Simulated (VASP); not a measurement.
Wanted: the native input for a VASP 6.6.1 run.

```yaml
Task: single point
Functional: PBE
Potentials_or_basis: VASP PAW PBE potentials, release 64 (Ga_d, O)
Cutoff: 520 eV
k_mesh: 1 × 1 × 1
Occupations: fermi-dirac, width 0.01 eV
Spin: no spin polarisation
Dipole_correction: no
Further_INCAR_settings: ALGO = Normal; EDIFF = 1e-06; NBANDS = 149
```

The structure of Ga12O17 (a cell with a defect) lies in POSCAR:

```
Ga12O17
1.0
    0.0000000000      9.2496621800      0.0000000000
   -1.3977182400      0.0000000000      5.7085775500
    6.2279771500     -1.5416103600      0.0067278600
Ga O
12 17
Direct
    0.1201457005      0.6917022759      0.6924811675
    0.1978751111      0.3193785173      0.3134676207
    0.3068316131      0.2143917555      0.8384594454
    0.0306465473      0.7889056517      0.1724036221
    0.4492940535      0.6887208409      0.7125102701
    0.5711678641      0.3207330685      0.3062497524
    0.6402055774      0.2009552723      0.8054929761
    0.3671324236      0.8257893964      0.2280355029
    0.7824451209      0.6792002502      0.6833821762
    0.8849361454      0.3104556473      0.3138979919
    0.9654612626      0.2003509226      0.8092054639
    0.6956315001      0.7912756568      0.1745800269
    0.1768299702      0.7490126903      0.0182779571
    0.1560075246      0.2631871229      0.9845476781
    0.2750764496      0.4393796285      0.6509227352
    0.0619923314      0.5709677608      0.3555750126
    0.0484698667      0.1014682553      0.3239657087
    0.2863357898      0.8997168048      0.6819176575
    0.4958313730      0.7448487133      0.0300774438
    0.5078495672      0.2615029292      0.9811810909
    0.6068794233      0.4340691988      0.6385859069
    0.3815034517      0.2069493330      0.2929138649
    0.6126710927      0.8832661722      0.6778617098
    0.8344185332      0.7339340347      0.0070819122
    0.8321141868      0.2515934530      0.9887635439
    0.9362129511      0.4264656145      0.6395744031
    0.7285631379      0.5664456351      0.3475345757
    0.7223445997      0.1013908569      0.3278056102
    0.9483406869      0.8845819658      0.6824234010
```

These files were run (other wordings do the same):

INCAR

```
SYSTEM = Ga12O17
PREC = Accurate
ENCUT = 520
EDIFF = 1E-6
ISMEAR = -1
SIGMA = 0.01
LREAL = .False.
LASPH = .True.
NELM = 120
ALGO = Normal
ISIF = 2
LWAVE = .False.
LCHARG = .True.
GGA = PE
LELF = .True.
LVHAR = .True.
NBANDS = 149
GGA_COMPAT = .False.
```

KPOINTS

```
Automatic mesh
0
Gamma
  1 1 1
  0 0 0
```

Potentials or basis: VASP PAW PBE potentials, release 64 (Ga_d, O).

The run is started by

```bash
$ cat potpaw_PBE.64/Ga_d/POTCAR potpaw_PBE.64/O/POTCAR > POTCAR
$ mpirun -np 1 vasp_gam > vasp.out
```

Results of the run:

```
Pressure      : 4.8 GPa
Largest force : 1.764 eV/Å
```

Caveat: the k points lie up to 1.10 Å⁻¹ apart, too coarse for converged energies, forces and pressures.

Run time: 2.5 min on 1 thread of Intel Xeon 8481C, with other jobs on the host, peak memory 0.35 GiB.
